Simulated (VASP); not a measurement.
Wanted: the native input for a VASP 6.6.1 run.

```
Task                   : single point
Functional             : PBE
Dispersion             : D3(BJ)
Potentials or basis    : VASP PAW PBE potentials, release 64 (Mo_sv, S)
Cutoff                 : 400 eV
k mesh                 : 9 × 9 × 1
Occupations            : gaussian, width 0.05 eV
Spin                   : no spin polarisation
Dipole correction      : yes
Further INCAR settings : ALGO = Normal; EDIFF = 1e-06; NBANDS = 35; NELMDL = -8
```

The structure of MoS2 lies in POSCAR:

```
MoS2
1.0
    3.1540344390      0.0000000000      0.0000000000
   -1.5770172195      2.7314739486      0.0000000000
    0.0000000000      0.0000000000     23.7698274688
Mo S
2 4
Direct
    0.0000000000      0.0000000000      0.2552587677
    0.8333333333      1.6666666667      0.5234522892
    0.3333333333      0.6666666667      0.3212018995
    0.3333333333      0.6666666667      0.1893156358
    0.5000000000      1.0000000000      0.5893954210
    0.5000000000      1.0000000000      0.4575091573
```

This cell differs from its parent crystal: layers slid over each other.

One way to write it, as run:

INCAR

```
ALGO = Normal
DIPOL = 0.5 0.5 0.389
EDIFF = 1E-6
ENCUT = 400
GGA = PE
GGA_COMPAT = False
IDIPOL = 3
ISIF = 2
ISMEAR = 0
IVDW = 12
LASPH = True
LCHARG = True
LDIPOL = True
LELF = True
LREAL = False
LVACPOTAV = True
LVHAR = True
LWAVE = False
NBANDS = 35
NELM = 120
NELMDL = -8
PREC = Accurate
SIGMA = 0.05
```

KPOINTS

```
k-points
0
Gamma
  9 9 1
```

Potentials or basis: VASP PAW PBE potentials, release 64 (Mo_sv, S).

Launch:

```console
$ cat potpaw_PBE.64/Mo_sv/POTCAR potpaw_PBE.64/S/POTCAR > POTCAR
$ mpirun -np 1 vasp_std > vasp.out
```

It gave:

```
Largest force              : 0.088 eV/Å
Band gap on the k mesh     : 1.44 eV (least direct gap 1.77 eV)
Dispersion energy per atom : -0.365 eV
```

Caveat: the cell differs from its parent crystal (layers slid over each other).

Run time: 7.1 min on 1 thread of Intel Xeon 8259CL, on a shared host, peak memory 0.34 GiB.
